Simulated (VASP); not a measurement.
# InGaSeS4 (Immm) in VASP: single point with PBE

Aim: the single point of InGaSeS4 with PBE.

Program: VASP 6.6.1. These are calculated values, not measurements. Logs are shortened: lines on timing, memory, paths and dates and some standing lists are left out, and cuts for length are marked.

## Step 1: The cell of the first run

It takes space group Immm (No. 71, orthorhombic). The conventional cell has a = 5.103 Å, b = 8.658 Å, c = 9.627 Å, α = 90.00°, β = 90.00°, γ = 90.00°. Within 3.4 Å of In (site symmetry mmm) lie 2 Se at 2.55 Å and 4 S at 3.03 Å. Ga (site symmetry mmm) has 4 S at 2.28 Å within 3.0 Å. Within 3.4 Å of Se (site symmetry mmm) lie 2 In at 2.55 Å. Within 2.9 Å of S (site symmetry m) lie 1 S at 2.22 Å and 1 Ga at 2.28 Å.

The cell was generated, and may not be a known phase.

## Step 2: Single point, PBE

Input file INCAR:

```
SYSTEM = InGaSeS4
  PREC = Accurate
  ENCUT = 500
  EDIFF = 1E-6
  ISMEAR = 0
  SIGMA = 0.15
  LREAL = .False.
  LASPH = .True.
  NELM = 120
  ALGO = Normal
  ISIF = 2
  LWAVE = .False.
  LCHARG = .False.
  GGA = PE
  NBANDS = 37
  GGA_COMPAT = .False.
```

Input file KPOINTS:

```
Automatic mesh
0
Gamma
  3 3 3
  0 0 0
```

Input file POSCAR:

```
InGaSeS4
1.0
   -2.5515225332      4.8135303429      4.3292423414
    2.5515225332     -4.8135303429      4.3292423414
    2.5515225332      4.8135303429     -4.3292423414
In Ga Se S
1 1 1 4
Direct
    0.5000000000      0.5000000000      0.0000000000
    0.0000000000      0.5000000000      0.5000000000
    0.5000000000      0.0000000000      0.5000000000
    0.6650994016      0.3717454651      0.2933539365
    0.9216084714      0.6282545349      0.2933539365
    0.0783915286      0.3717454651      0.7066460635
    0.3349005984      0.6282545349      0.7066460635
```

Potentials or basis: VASP PAW PBE potentials, release 64 (In_d, Ga_d, Se, S).

Launch:

```
> cat potpaw_PBE.64/In_d/POTCAR potpaw_PBE.64/Ga_d/POTCAR potpaw_PBE.64/Se/POTCAR potpaw_PBE.64/S/POTCAR > POTCAR
> mpirun -np 1 vasp_std > vasp.out
```

OUTCAR:

```text
SYSTEM = InGaSeS4
   PREC = Accurate
   ENCUT = 500
   EDIFF = 1E-6
   ISMEAR = 0
   LREAL = .False.
   LASPH = .True.
   NELM = 120
   ISIF = 2
   GGA = PE

 ion  position               nearest neighbor table
   1  0.500  0.500  0.000-   3 2.55   3 2.55   6 3.03   5 3.03   7 3.03   4 3.03
   2  0.000  0.500  0.500-   4 2.28   7 2.28   6 2.28   5 2.28
   3  0.500  0.000  0.500-   1 2.55   1 2.55
   4  0.665  0.372  0.293-   5 2.22   2 2.28   1 3.03
   5  0.922  0.628  0.293-   4 2.22   2 2.28   1 3.03
   6  0.078  0.372  0.707-   7 2.22   2 2.28   1 3.03
   7  0.335  0.628  0.707-   6 2.22   2 2.28   1 3.03

  LATTYP: Found a body centered orthorhombic cell.
 ALAT       =     5.1030450664
 B/A-ratio  =     1.6967290255
 C/A-ratio  =     1.8865325625

  Lattice vectors:

 A1 = (   2.5515225332,  -4.8135303429,  -4.3292423414)
 A2 = (  -2.5515225332,  -4.8135303429,   4.3292423414)
 A3 = (  -2.5515225332,   4.8135303429,  -4.3292423414)

Analysis of symmetry for initial positions (statically):
=====================================================================
 Subroutine PRICEL returns:
 Original cell was already a primitive cell.

 Routine SETGRP: Setting up the symmetry group for a
 body centered orthorhombic supercell.

 Subroutine GETGRP returns: Found  8 space group operations
 (whereof  8 operations were pure point group operations)
 out of a pool of  8 trial point group operations.

The static configuration has the point symmetry D_2h.

Analysis of symmetry for dynamics (positions and initial velocities):
=====================================================================
 Subroutine PRICEL returns:
 Original cell was already a primitive cell.

 Routine SETGRP: Setting up the symmetry group for a
 body centered orthorhombic supercell.

 Subroutine GETGRP returns: Found  8 space group operations
 (whereof  8 operations were pure point group operations)
 out of a pool of  8 trial point group operations.

The dynamic configuration has the point symmetry D_2h.

 Subroutine INISYM returns: Found  8 space group operations
 (whereof  8 operations are pure point group operations),
 and found     1 'primitive' translations

----------------------------------------------------------------------------------------

                                     Primitive cell

  volume of cell :     212.6841

  direct lattice vectors                    reciprocal lattice vectors
    -2.551522533  4.813530343  4.329242341     0.000000000  0.103873865  0.115493650
     2.551522533 -4.813530343  4.329242341     0.195961428  0.000000000  0.115493650
     2.551522533  4.813530343 -4.329242341     0.195961428  0.103873865  0.000000000

  length of vectors
     6.958640733  6.958640733  6.958640733     0.155333715  0.227463546  0.221789678

  position of ions in fractional coordinates (direct lattice)
     0.500000000  0.500000000  0.000000000
     0.000000000  0.500000000  0.500000000
     0.500000000  0.000000000  0.500000000
     0.665099402  0.371745465  0.293353936
     0.921608471  0.628254535  0.293353936
     0.078391529  0.371745465  0.706646064
     0.334900598  0.628254535  0.706646064

  ion indices of the primitive-cell ions
   primitive index   ion index
                 1           1
                 2           2
                 3           3
                 4           4
                 5           5
                 6           6
                 7           7

----------------------------------------------------------------------------------------

 KPOINTS: Automatic mesh

Automatic generation of k-mesh.
 Grid dimensions read from file:
 generate k-points for:    3    3    3

 Generating k-lattice:

  Cartesian coordinates                     Fractional coordinates (reciprocal lattice)
     0.000000000  0.034624622  0.038497883     0.333333333  0.000000000 -0.000000000
     0.065320476  0.000000000  0.038497883     0.000000000  0.333333333 -0.000000000
     0.065320476  0.034624622  0.000000000    -0.000000000  0.000000000  0.333333333

  Length of vectors
     0.051777905  0.075821182  0.073929893

  Shift w.r.t. Gamma in fractional coordinates (k-lattice)
     0.000000000  0.000000000  0.000000000

 Subroutine IBZKPT returns following result:
 ===========================================

 Found      8 irreducible k-points:

 Following reciprocal coordinates:
            Coordinates               Weight
  0.000000  0.000000  0.000000      1.000000
  0.333333 -0.000000  0.000000      4.000000
  0.000000  0.333333  0.000000      4.000000
  0.333333  0.333333  0.000000      8.000000
 -0.333333  0.333333 -0.000000      4.000000
 -0.333333  0.333333  0.333333      2.000000
  0.333333 -0.333333  0.333333      2.000000
 -0.333333 -0.333333  0.333333      2.000000
   k-points           NKPTS =      8   k-points in BZ     NKDIM =      8   number of bands    NBANDS=     37
   number of dos      NEDOS =    301   number of ions     NIONS =      7
   total plane-waves  NPLWV = 157464
   dimension x,y,z NGX =    54 NGY =   54 NGZ =   54
   dimension x,y,z NGXF=   108 NGYF=  108 NGZF=  108
   ions per type =               1   1   1   4
   NGX,Y,Z   is equivalent  to a cutoff of  12.90, 12.90, 12.90 a.u.
   NGXF,Y,Z  is equivalent  to a cutoff of  25.80, 25.80, 25.80 a.u.
 SYSTEM =  InGaSeS4
   PREC   = accura    normal or accurate (medium, high low for compatibility)
   ISTART =      0    job   : 0-new  1-cont  2-samecut
   ICHARG =      2    charge: 1-file 2-atom 10-const
   ISPIN  =      1    spin polarized calculation?
   LNONCOLLINEAR =      F non collinear calculations
   LSORBIT =      F    spin-orbit coupling
   LASPH  =      T    aspherical Exc in radial PAW
   ENCUT  =  500.0 eV  36.75 Ry    6.06 a.u.  12.69 12.69 12.69*2*pi/ulx,y,z
   NELM   =    120;   NELMIN=  2; NELMDL= -5     # of ELM steps
   EDIFF  = 0.1E-05   stopping-criterion for ELM
   LREAL  =      F    real-space projection
   EDIFFG = 0.1E-04   stopping-criterion for IOM
   NSW    =      0    number of steps for IOM
   IBRION =     -1    ionic relax: 0-MD 1-quasi-New 2-CG
   NFREE  =      0    steps in history (QN), initial steepest desc. (CG)
   ISIF   =      2    stress and relaxation
   ISYM   =      2    0-nonsym 1-usesym 2-fastsym
   POTIM  = 0.5000    time-step for ionic-motion
   TEBEG  =    0.0;   TEEND  =   0.0 temperature during run
   PSTRESS=    0.0 pullay stress
   NELECT =      56.0000    total number of electrons
   NUPDOWN=      -1.0000    fix difference up-down
   EMIN   =  10.00;   EMAX   =-10.00  energy-range for DOS
   EFERMI =   0.00;   METHOD = LEGACY
   ISMEAR =     0;   SIGMA  =   0.15  broadening in eV -4-tet -1-fermi 0-gaus
   EFERMI_NEDOS =   21; number of points for ismear=-14 and -15
   IALGO  =     38    algorithm
   IMIX   =      4    mixing-type and parameters
     AMIX     =   0.40;   BMIX     =  1.00
     AMIX_MAG =   1.60;   BMIX_MAG =  1.00
  volume/ion in A,a.u.               =      30.38       205.04
  Fermi-wavevector in a.u.,A,eV,Ry     =   1.049283  1.982857 14.979935  1.100994
  Thomas-Fermi vector in A             =   2.184239
   LORBIT       =      0    0 simple, 1 ext, 2 COOP (PROOUT), +10 PAW based schemes
   GGA     = PE    functional components
   LHFCALC =     F    Hartree Fock is set to
   AEXX    =    0.0000 exact exchange contribution
   IVDW    =     0    specifies the selected vdW correction
   LEPSILON=     F    determine dielectric tensor
   LRPA    =     F    only Hartree local field effects (RPA)
 non-spin polarized calculation
 Gauss-broadening in eV      SIGMA  =   0.15
  energy-cutoff  :      500.00
  volume of cell :      212.68
 maximum number of plane-waves:      5411
 NGX is ok and might be reduce to    54

 number of electron      56.0000012 magnetization

 Free energy of the ion-electron system (eV)
  ---------------------------------------------------
  ext. energy  EPLUGINS =         0.00000000
  ---------------------------------------------------
  free energy    TOTEN  =       -24.09911084 eV

  energy without entropy =      -24.05501478  energy(sigma->0) =      -24.07706281

 E-fermi :   1.7712     XC(G=0):  -7.9249

 val. band max:        1.7228014254   @ k =  -0.3333   0.3333   0.3333
 cond. band min:       1.8222487443   @ k =   0.3333  -0.0000   0.0000
 fundamental gap:      0.0994473189
 Fermi energy:         1.7711799605

 k-point     1 :       0.0000    0.0000    0.0000
  band No.  band energies     occupation
      1     -14.1336      2.00000
      2     -13.5593      2.00000
      3     -13.4767      2.00000
      4     -13.4301      2.00000
      5     -13.3948      2.00000
      6     -13.2866      2.00000
[... 29 lines left out ...]
     36       7.1669      0.00000
     37       7.8353      0.00000

 k-point     2 :       0.3333   -0.0000    0.0000
  band No.  band energies     occupation
      1     -14.1085      2.00000
      2     -13.5565      2.00000
      3     -13.4766      2.00000
      4     -13.4301      2.00000
      5     -13.3928      2.00000
      6     -13.2941      2.00000
[... 29 lines left out ...]
     36       7.6371      0.00000
     37       7.7004      0.00000

 k-point     3 :       0.0000    0.3333    0.0000
  band No.  band energies     occupation
      1     -14.1159      2.00000
      2     -13.5566      2.00000
      3     -13.4769      2.00000
      4     -13.4303      2.00000
      5     -13.3931      2.00000
      6     -13.1161      2.00000
[... 29 lines left out ...]
     36       8.0884      0.00000
     37       8.4595      0.00000

 k-point     4 :       0.3333    0.3333    0.0000
  band No.  band energies     occupation
      1     -14.0985      2.00000
      2     -13.5550      2.00000
      3     -13.4769      2.00000
      4     -13.4303      2.00000
      5     -13.3917      2.00000
      6     -13.1366      2.00000
[... 29 lines left out ...]
     36       7.8146      0.00000
     37       8.1258      0.00000

 k-point     5 :      -0.3333    0.3333   -0.0000
  band No.  band energies     occupation
      1     -14.1066      2.00000
      2     -13.5562      2.00000
      3     -13.4769      2.00000
      4     -13.4303      2.00000
      5     -13.3920      2.00000
      6     -13.1347      2.00000
[... 29 lines left out ...]
     36       7.9774      0.00000
     37       8.1994      0.00000

 k-point     6 :      -0.3333    0.3333    0.3333
  band No.  band energies     occupation
      1     -14.1008      2.00000
      2     -13.5541      2.00000
      3     -13.4769      2.00000
      4     -13.4302      2.00000
      5     -13.3926      2.00000
      6     -13.1181      2.00000
[... 29 lines left out ...]
     36       7.3688      0.00000
     37       8.2746      0.00000

 k-point     7 :       0.3333   -0.3333    0.3333
  band No.  band energies     occupation
      1     -14.0932      2.00000
      2     -13.5540      2.00000
      3     -13.4766      2.00000
      4     -13.4300      2.00000
      5     -13.3921      2.00000
      6     -13.2957      2.00000
[... 29 lines left out ...]
     36       7.0314      0.00000
     37       7.7706      0.00000

 k-point     8 :      -0.3333   -0.3333    0.3333
  band No.  band energies     occupation
      1     -14.1026      2.00000
      2     -13.5545      2.00000
      3     -13.4766      2.00000
      4     -13.4300      2.00000
      5     -13.3935      2.00000
      6     -13.2886      2.00000
[... 29 lines left out ...]
     36       6.7736      0.00000
     37       8.3764      0.00000

------------------------ aborting loop because EDIFF is reached ----------------------------------------

  FORCE on cell =-STRESS in cart. coord.  units (eV):
  Direction    XX          YY          ZZ          XY          YZ          ZX
  --------------------------------------------------------------------------------------
  -------------------------------------------------------------------------------------
  Total       -0.1685565      0.5057144     -0.1723293      0.0000000      0.0000000     -0.0000000
  in kB       -1.2697585      3.8096130     -1.2981795      0.0000000      0.0000000     -0.0000000
  external PRESSURE =       0.4138917 kB  Pullay stress =       0.0000000 kB

 VOLUME and BASIS-vectors are now :
 -----------------------------------------------------------------------------
  energy-cutoff  :      500.00
  volume of cell :      212.68
      direct lattice vectors                 reciprocal lattice vectors
    -2.551522533  4.813530343  4.329242341     0.000000000  0.103873865  0.115493650
     2.551522533 -4.813530343  4.329242341     0.195961428  0.000000000  0.115493650
     2.551522533  4.813530343 -4.329242341     0.195961428  0.103873865  0.000000000

 POSITION                                       TOTAL-FORCE (eV/Angst)
 -----------------------------------------------------------------------------------
      0.00000      0.00000      4.32924        -0.000000     -0.000000      0.000000
      2.55152      0.00000      0.00000        -0.000000     -0.000000      0.000000
      0.00000      4.81353      0.00000        -0.000000     -0.000000      0.000000
     -0.00000      2.82414      3.21875         0.000000      0.029401      0.080708
     -0.00000      2.82414      5.43973         0.000000      0.029401     -0.080708
      2.55152      1.98939     -1.11049         0.000000     -0.029401      0.080708
      2.55152      1.98939      1.11049        -0.000000     -0.029401     -0.080708
 -----------------------------------------------------------------------------------
    total drift:                               -0.000000      0.000000      0.000000

  FREE ENERGIE OF THE ION-ELECTRON SYSTEM (eV)
  ---------------------------------------------------
  free  energy   TOTEN  =       -24.0991108389 eV

  energy  without entropy=      -24.0550147780  energy(sigma->0) =      -24.07706281
```

Run time: 84 s. Hardware: 1 thread of Intel Xeon 8481C, shared host; peak memory 0.44 GiB.

Results:

- Free energy: -24.0991 eV
- Pressure: 0.0 GPa
- Largest force: 0.086 eV/Å
- Band gap on the k mesh: zero (bands 28 and 29 overlap by 0.02 eV)

Forces in eV/Å, atoms in the order of the input:
```
In   0.000  0.000  0.000
Ga   0.000  0.000  0.000
Se   0.000  0.000  0.000
S    0.000  0.029  0.081
S    0.000  0.029 -0.081
S    0.000 -0.029  0.081
S    0.000 -0.029 -0.081
```

Stress tensor (GPa, compression positive):
```
-0.13  0.00  0.00
 0.00  0.38  0.00
 0.00  0.00 -0.13
```

Caveat: the k points lie up to 0.46 Å⁻¹ apart; spin-orbit coupling is left out, which moves the levels of the heavy elements.

The gap in the log of VASP goes by the Fermi energy; the results here count the filled bands.